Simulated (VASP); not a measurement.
# TiN (Fm-3m) in VASP: notebook

The runs below take TiN through single point, with LDA, PBEsol.

All numbers are computed with VASP 6.6.1; they aren't measurements. Logs are shortened: lines on timing, memory, paths and dates and some standing lists are left out, and cuts for length are marked.

## 1. The cell of the first run

It takes space group Fm-3m (No. 225, cubic). Conventional cell: a = 4.171 Å, b = 4.171 Å, c = 4.171 Å, α = 90.00°, β = 90.00°, γ = 90.00°. Within 2.8 Å of Ti (site symmetry m-3m) lie 6 N at 2.09 Å. Within 2.8 Å of N (site symmetry m-3m) lie 6 Ti at 2.09 Å.

## 2. Single point, LDA

INCAR

```
PREC = Accurate ; ENCUT = 600
EDIFF = 1E-6 ; ISMEAR = 0
SIGMA = 0.1 ; LREAL = F
LASPH = T ; NELM = 120
ALGO = Normal ; ISIF = 2
LWAVE = F ; LCHARG = T
GGA = CA ; LELF = T
LVHAR = T ; NBANDS = 16
GGA_COMPAT = F
```

KPOINTS

```
regular mesh
0
Gamma
  16 16 16
```

POSCAR

```
TiN
1.0
    0.0000000000      2.0857384672      2.0857384672
    2.0857384672      0.0000000000      2.0857384672
    2.0857384672      2.0857384672      0.0000000000
Ti N
1 1
Direct
    0.0000000000      0.0000000000      0.0000000000
    0.5000000000      0.5000000000      0.5000000000
```

Potentials or basis: VASP PAW LDA potentials, release 64 (Ti_sv, N).

Launch:

```
> cat potpaw_LDA.64/Ti_sv/POTCAR potpaw_LDA.64/N/POTCAR > POTCAR
> mpirun -np 1 vasp_std > vasp.out
```

OUTCAR:

```text
PREC = Accurate
   ENCUT = 600
   EDIFF = 1E-6
   ISMEAR = 0
   LREAL = F
   LASPH = T
   NELM = 120
   ISIF = 2
   GGA = CA

 ion  position               nearest neighbor table
   1  0.000  0.000  0.000-   2 2.09   2 2.09   2 2.09   2 2.09   2 2.09   2 2.09
   2  0.500  0.500  0.500-   1 2.09   1 2.09   1 2.09   1 2.09   1 2.09   1 2.09

  LATTYP: Found a face centered cubic cell.
 ALAT       =     4.1714769344

  Lattice vectors:

 A1 = (   0.0000000000,   2.0857384672,   2.0857384672)
 A2 = (   2.0857384672,   0.0000000000,   2.0857384672)
 A3 = (   2.0857384672,   2.0857384672,   0.0000000000)

Analysis of symmetry for initial positions (statically):
=====================================================================
 Subroutine PRICEL returns:
 Original cell was already a primitive cell.

 Routine SETGRP: Setting up the symmetry group for a
 face centered cubic supercell.

 Subroutine GETGRP returns: Found 48 space group operations
 (whereof 48 operations were pure point group operations)
 out of a pool of 48 trial point group operations.

The static configuration has the point symmetry O_h .

Analysis of symmetry for dynamics (positions and initial velocities):
=====================================================================
 Subroutine PRICEL returns:
 Original cell was already a primitive cell.

 Routine SETGRP: Setting up the symmetry group for a
 face centered cubic supercell.

 Subroutine GETGRP returns: Found 48 space group operations
 (whereof 48 operations were pure point group operations)
 out of a pool of 48 trial point group operations.

The dynamic configuration has the point symmetry O_h .

 Subroutine INISYM returns: Found 48 space group operations
 (whereof 48 operations are pure point group operations),
 and found     1 'primitive' translations

----------------------------------------------------------------------------------------

                                     Primitive cell

  volume of cell :      18.1472

  direct lattice vectors                    reciprocal lattice vectors
     0.000000000  2.085738467  2.085738467    -0.239723248  0.239723248  0.239723248
     2.085738467  0.000000000  2.085738467     0.239723248 -0.239723248  0.239723248
     2.085738467  2.085738467  0.000000000     0.239723248  0.239723248 -0.239723248

  length of vectors
     2.949679628  2.949679628  2.949679628     0.415212845  0.415212845  0.415212845

  position of ions in fractional coordinates (direct lattice)
     0.000000000  0.000000000  0.000000000
     0.500000000  0.500000000  0.500000000

  ion indices of the primitive-cell ions
   primitive index   ion index
                 1           1
                 2           2

----------------------------------------------------------------------------------------

 KPOINTS: regular mesh

Automatic generation of k-mesh.
 Grid dimensions read from file:
 generate k-points for:   16   16   16

 Generating k-lattice:

  Cartesian coordinates                     Fractional coordinates (reciprocal lattice)
    -0.014982703  0.014982703  0.014982703     0.062500000  0.000000000  0.000000000
     0.014982703 -0.014982703  0.014982703     0.000000000  0.062500000  0.000000000
     0.014982703  0.014982703 -0.014982703     0.000000000  0.000000000  0.062500000

  Length of vectors
     0.025950803  0.025950803  0.025950803

  Shift w.r.t. Gamma in fractional coordinates (k-lattice)
     0.000000000  0.000000000  0.000000000

 Subroutine IBZKPT returns following result:
 ===========================================

 Found    145 irreducible k-points:

 Following reciprocal coordinates:
            Coordinates               Weight
  0.000000  0.000000  0.000000      1.000000
  0.062500  0.000000  0.000000      8.000000
  0.125000  0.000000  0.000000      8.000000
  0.187500  0.000000  0.000000      8.000000
  0.250000  0.000000  0.000000      8.000000
  0.312500  0.000000  0.000000      8.000000
[... 16 lines left out ...]
 -0.125000  0.062500  0.000000     24.000000
 -0.062500  0.062500  0.000000     12.000000
 [... further k-points ...]
   k-points           NKPTS =    145   k-points in BZ     NKDIM =    145   number of bands    NBANDS=     16
   number of dos      NEDOS =    301   number of ions     NIONS =      2
   total plane-waves  NPLWV =  13824
   dimension x,y,z NGX =    24 NGY =   24 NGZ =   24
   dimension x,y,z NGXF=    48 NGYF=   48 NGZF=   48
   ions per type =               1   1
   NGX,Y,Z   is equivalent  to a cutoff of  13.53, 13.53, 13.53 a.u.
   NGXF,Y,Z  is equivalent  to a cutoff of  27.05, 27.05, 27.05 a.u.
 SYSTEM =  unknown system
   PREC   = accura    normal or accurate (medium, high low for compatibility)
   ISTART =      0    job   : 0-new  1-cont  2-samecut
   ICHARG =      2    charge: 1-file 2-atom 10-const
   ISPIN  =      1    spin polarized calculation?
   LNONCOLLINEAR =      F non collinear calculations
   LSORBIT =      F    spin-orbit coupling
   LASPH  =      T    aspherical Exc in radial PAW
   ENCUT  =  600.0 eV  44.10 Ry    6.64 a.u.   5.89  5.89  5.89*2*pi/ulx,y,z
   NELM   =    120;   NELMIN=  2; NELMDL= -5     # of ELM steps
   EDIFF  = 0.1E-05   stopping-criterion for ELM
   LREAL  =      F    real-space projection
   EDIFFG = 0.1E-04   stopping-criterion for IOM
   NSW    =      0    number of steps for IOM
   IBRION =     -1    ionic relax: 0-MD 1-quasi-New 2-CG
   NFREE  =      0    steps in history (QN), initial steepest desc. (CG)
   ISIF   =      2    stress and relaxation
   ISYM   =      2    0-nonsym 1-usesym 2-fastsym
   POTIM  = 0.5000    time-step for ionic-motion
   TEBEG  =    0.0;   TEEND  =   0.0 temperature during run
   PSTRESS=    0.0 pullay stress
   NELECT =      17.0000    total number of electrons
   NUPDOWN=      -1.0000    fix difference up-down
   EMIN   =  10.00;   EMAX   =-10.00  energy-range for DOS
   EFERMI =   0.00;   METHOD = LEGACY
   ISMEAR =     0;   SIGMA  =   0.10  broadening in eV -4-tet -1-fermi 0-gaus
   EFERMI_NEDOS =   21; number of points for ismear=-14 and -15
   IALGO  =     38    algorithm
   IMIX   =      4    mixing-type and parameters
     AMIX     =   0.40;   BMIX     =  1.00
     AMIX_MAG =   1.60;   BMIX_MAG =  1.00
  volume/ion in A,a.u.               =       9.07        61.23
  Fermi-wavevector in a.u.,A,eV,Ry     =   1.601848  3.027054 34.911418  2.565917
  Thomas-Fermi vector in A             =   2.698762
   LORBIT       =      0    0 simple, 1 ext, 2 COOP (PROOUT), +10 PAW based schemes
   GGA     = CA    functional components
   LHFCALC =     F    Hartree Fock is set to
   AEXX    =    0.0000 exact exchange contribution
   IVDW    =     0    specifies the selected vdW correction
   LEPSILON=     F    determine dielectric tensor
   LRPA    =     F    only Hartree local field effects (RPA)
 non-spin polarized calculation
 Gauss-broadening in eV      SIGMA  =   0.10
  energy-cutoff  :      600.00
  volume of cell :       18.15
 maximum number of plane-waves:       620
   NGX = 11   NGY = 11   NGZ = 11

 number of electron      16.9999996 magnetization

 Free energy of the ion-electron system (eV)
  ---------------------------------------------------
  ext. energy  EPLUGINS =         0.00000000
  ---------------------------------------------------
  free energy    TOTEN  =       -21.67416460 eV

  energy without entropy =      -21.66919488  energy(sigma->0) =      -21.67167974

 E-fermi :  11.8681     XC(G=0): -13.6481

 val. band max:       11.8657984802   @ k =  -0.1875   0.0625   0.0000
 cond. band min:      11.8709167588   @ k =   0.4375   0.1875   0.0625
 fundamental gap:      0.0051182785
 Fermi energy:        11.8681475859

 k-point     1 :       0.0000    0.0000    0.0000
  band No.  band energies     occupation
      1     -45.2048      2.00000
      2     -21.5201      2.00000
      3     -21.5201      2.00000
      4     -21.5201      2.00000
      5      -5.2644      2.00000
      6       9.8088      2.00000
[... 8 lines left out ...]
     15      25.2007      0.00000
     16      32.3522      0.00000

 k-point     2 :       0.0625    0.0000    0.0000
  band No.  band energies     occupation
      1     -45.1999      2.00000
      2     -21.5525      2.00000
      3     -21.5227      2.00000
      4     -21.5227      2.00000
      5      -5.1796      2.00000
      6       9.3327      2.00000
[... 8 lines left out ...]
     15      25.2881      0.00000
     16      32.2211      0.00000

 k-point     3 :       0.1250    0.0000    0.0000
  band No.  band energies     occupation
      1     -45.1861      2.00000
      2     -21.6440      2.00000
      3     -21.5300      2.00000
      4     -21.5300      2.00000
      5      -4.9336      2.00000
      6       8.3746      2.00000
[... 8 lines left out ...]
     15      25.4334      0.00000
     16      31.8417      0.00000

 k-point     4 :       0.1875    0.0000    0.0000
  band No.  band energies     occupation
      1     -45.1653      2.00000
      2     -21.7785      2.00000
      3     -21.5409      2.00000
      4     -21.5409      2.00000
      5      -4.5507      2.00000
      6       7.2774      2.00000
[... 8 lines left out ...]
     15      25.4047      0.00000
     16      31.0707      0.00000
[... 324 lines left out ...]
 k-point    22 :      -0.1875    0.0625    0.0000
  band No.  band energies     occupation
      1     -45.1539      2.00000
      2     -21.8344      2.00000
      3     -21.5757      2.00000
      4     -21.5344      2.00000
      5      -4.3482      2.00000
      6       6.7518      2.00000
[... 8 lines left out ...]
     15      25.3677      0.00000
     16      29.8956      0.00000

 k-point    23 :      -0.1250    0.0625    0.0000
  band No.  band energies     occupation
      1     -45.1760      2.00000
      2     -21.6972      2.00000
      3     -21.5583      2.00000
      4     -21.5252      2.00000
      5      -4.7558      2.00000
      6       7.7619      2.00000
[... 8 lines left out ...]
     15      25.4906      0.00000
     16      30.7889      0.00000

 k-point    24 :      -0.0625    0.0625    0.0000
  band No.  band energies     occupation
      1     -45.1921      2.00000
      2     -21.5974      2.00000
      3     -21.5397      2.00000
      4     -21.5210      2.00000
      5      -5.0426      2.00000
      6       8.6839      2.00000
[... 8 lines left out ...]
     15      25.4016      0.00000
     16      31.5956      0.00000

 [... further k-points ...]

------------------------ aborting loop because EDIFF is reached ----------------------------------------

  FORCE on cell =-STRESS in cart. coord.  units (eV):
  Direction    XX          YY          ZZ          XY          YZ          ZX
  --------------------------------------------------------------------------------------
  -------------------------------------------------------------------------------------
  Total        0.1175641      0.1175641      0.1175641     -0.0000000     -0.0000000     -0.0000000
  in kB       10.3794799     10.3794799     10.3794799     -0.0000000     -0.0000000     -0.0000000
  external PRESSURE =      10.3794799 kB  Pullay stress =       0.0000000 kB

 VOLUME and BASIS-vectors are now :
 -----------------------------------------------------------------------------
  energy-cutoff  :      600.00
  volume of cell :       18.15
      direct lattice vectors                 reciprocal lattice vectors
     0.000000000  2.085738467  2.085738467    -0.239723248  0.239723248  0.239723248
     2.085738467  0.000000000  2.085738467     0.239723248 -0.239723248  0.239723248
     2.085738467  2.085738467  0.000000000     0.239723248  0.239723248 -0.239723248

 POSITION                                       TOTAL-FORCE (eV/Angst)
 -----------------------------------------------------------------------------------
      0.00000      0.00000      0.00000        -0.000000      0.000000      0.000000
      2.08574      2.08574      2.08574         0.000000     -0.000000     -0.000000
 -----------------------------------------------------------------------------------
    total drift:                                0.000000     -0.000000     -0.000000

  FREE ENERGIE OF THE ION-ELECTRON SYSTEM (eV)
  ---------------------------------------------------
  free  energy   TOTEN  =       -21.6741645959 eV

  energy  without entropy=      -21.6691948802  energy(sigma->0) =      -21.67167974
```

It took 60 s on 1 thread of Intel Xeon 8481C, shared host; peak memory 0.17 GiB.

What came out:

```
Free energy            : -21.6742 eV
Pressure               : 1.0 GPa
Band gap on the k mesh : zero (an odd number of electrons rules out a gap without spin polarisation)
```

Levels at points of the mesh, in eV from the Fermi level:
```tsv
k point	band 6	band 7	band 8	band 9	band 10	band 11	band 12	band 13
(0.00, 0.00, 0.00)	-2.06	-2.06	-2.06	-0.69	-0.69	-0.69	0.60	0.60
(0.50, 0.00, 0.00)	-8.37	-5.74	-5.74	1.82	1.82	2.56	6.16	6.16
(0.50, 0.50, 0.00)	-5.87	-3.32	-3.25	-3.25	1.76	2.59	2.59	4.06
```

Caveat: an odd number of electrons without spin polarisation forces a metal; a magnetic or distorted state may lie lower.

## 3. Single point, PBEsol

This run uses another cell than the first one, of 9.29 Å³/atom.

INCAR

```
  ALGO = Normal
  EDIFF = 1E-6
  ENCUT = 600
  GGA = PS
  GGA_COMPAT = False
  ISIF = 2
  ISMEAR = 0
  LASPH = True
  LCHARG = False
  LREAL = False
  LWAVE = False
  NBANDS = 16
  NELM = 120
  PREC = Accurate
  SIGMA = 0.1
```

KPOINTS

```
k-points
0
Gamma
  16 16 16
```

POSCAR

```
TiN
1.0
    0.0000000000      2.1019793337      2.1019793337
    2.1019793337      0.0000000000      2.1019793337
    2.1019793337      2.1019793337      0.0000000000
Ti N
1 1
Direct
    0.0000000000      0.0000000000      0.0000000000
    0.5000000000      0.5000000000      0.5000000000
```

Potentials or basis: VASP PAW PBE potentials, release 64 (Ti_sv, N).

Launch:

```
> cat potpaw_PBE.64/Ti_sv/POTCAR potpaw_PBE.64/N/POTCAR > POTCAR
> mpirun -np 1 vasp_std > vasp.out
```

It took 69 s on 1 thread of Intel Xeon 8481C, shared host; peak memory 0.18 GiB.

The run converged. Its results:

- Free energy: -20.7842 eV
- Pressure: 0.3 GPa
- Band gap on the k mesh: zero (an odd number of electrons rules out a gap without spin polarisation)

Levels at points of the mesh, in eV from the Fermi level:
| k point | band 5 | band 6 | band 7 | band 8 | band 9 | band 10 | band 11 | band 12 |
| --- | --- | --- | --- | --- | --- | --- | --- | --- |
| (0.00, 0.00, 0.00) | -17.21 | -2.06 | -2.06 | -2.06 | -0.66 | -0.66 | -0.66 | 0.59 |
| (0.50, 0.00, 0.00) | -14.59 | -8.29 | -5.63 | -5.63 | 1.77 | 1.77 | 2.48 | 5.99 |
| (0.50, 0.50, 0.00) | -15.77 | -5.91 | -3.26 | -3.26 | -3.24 | 1.71 | 2.52 | 2.52 |

Caveat: the PAW data sets were made with another functional, which shifts forces and pressure a little; an odd number of electrons without spin polarisation forces a metal; a magnetic or distorted state may lie lower.

The gap in the log of VASP goes by the Fermi energy; the results here count the filled bands.